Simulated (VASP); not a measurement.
SrCl, 2 atoms in the cell. It takes space group Pm-3m (No. 221, cubic). Conventional cell: a = 3.883 Å, b = 3.883 Å, c = 3.883 Å, α = 90.00°, β = 90.00°, γ = 90.00°. Within 4.4 Å of Sr (site symmetry m-3m) lie 8 Cl at 3.36 Å and 6 Sr at 3.88 Å. Cl (site symmetry m-3m) has 8 Sr at 3.36 Å and 6 Cl at 3.88 Å within 4.4 Å. The cell was generated, and may not be a known phase.

- Program: VASP 6.6.1
- Task: relaxation of cell and atoms
- Functional: PBE
- Potentials or basis: VASP PAW PBE potentials, release 64 (Sr_sv, Cl)
- Cutoff: 600 eV
- k mesh: 14 × 14 × 14
- Occupations: gaussian, width 0.1 eV
- Spin: no spin polarisation
- Dipole correction: no
- Further INCAR settings: ALGO = Normal; EDIFF = 1e-07; IBRION = 2; EDIFFG = -0.01; NSW = 100; ISIF = 3

Potentials or basis: VASP PAW PBE potentials, release 64 (Sr_sv, Cl).

The run is started by

```bash
$ cat potpaw_PBE.64/Sr_sv/POTCAR potpaw_PBE.64/Cl/POTCAR > POTCAR
$ mpirun -np 1 vasp_std > vasp.out
```

Hardware: 1 thread of Intel(R) Xeon(R) 6975P-C (Granite Rapids) (shared host).

Task: How long does it take, and how much memory?

Result: It took 21 s on 1 thread of Intel(R) Xeon(R) 6975P-C (Granite Rapids), with other jobs on the host, peak memory 0.25 GiB. Counts: scf iterations 12, k points 120, ion steps 1.
